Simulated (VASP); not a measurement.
Runs of VASP 6.6.1 on Te. The structure is that of space group Fd-3m (No. 227), or close to it. The cells are those of the table. This isn't the form of Te at room conditions, which is trigonal, of chains.

| cell | k mesh | gap on the mesh (eV) | pressure (GPa) |
| --- | --- | --- | --- |
| a = 5.119 Å, angles 60.0°, 2 atoms | 9 × 9 × 9 | none | -1.0 |
| a = 5.183 Å, angles 60.0°, 2 atoms | 9 × 9 × 9 | none | -1.9 |
| a = 5.052 Å, angles 60.0°, 2 atoms | 8 × 8 × 8 | none | 0.0 |
| a = 5.052 Å, angles 60.0°, 2 atoms | 9 × 9 × 9 | none | 0.0 |
| a = 4.914 Å, angles 60.0°, 2 atoms | 9 × 9 × 9 | none | (a) |
| a = 4.984 Å, angles 60.0°, 2 atoms | 9 × 9 × 9 | none | 1.3 |
| a = 5.052 Å, angles 60.0°, 2 atoms | 13 × 13 × 13 | none | 0.0 |

Alike in all rows: task single point; level r2SCAN; potentials or basis VASP PAW PBE potentials, release 64 (Te); no spin polarisation; cutoff (eV) 520; smearing fermi-dirac 0.1 eV.

Task: Fill in the values left out.

Result: (a) 2.9.

Caveats: the PAW data sets were made with another functional, which shifts forces and pressure a little; spin-orbit coupling is left out, which moves the levels of the heavy elements.

A k mesh can miss the band edges, and the runs leave out spin-orbit coupling on Te.

A gap of «none» marks levels without a gap at the run's occupations.

Cost: 7 timed runs behind this (r2SCAN single point; inputs of 2 atoms) took 87 s to 4.4 min of wall time each (median 1.9 min), on one MPI rank of various AMD EPYC and Intel Xeon processors. Launch command: `mpirun -np 1 vasp_std > vasp.out`. The hosts were shared with other jobs.
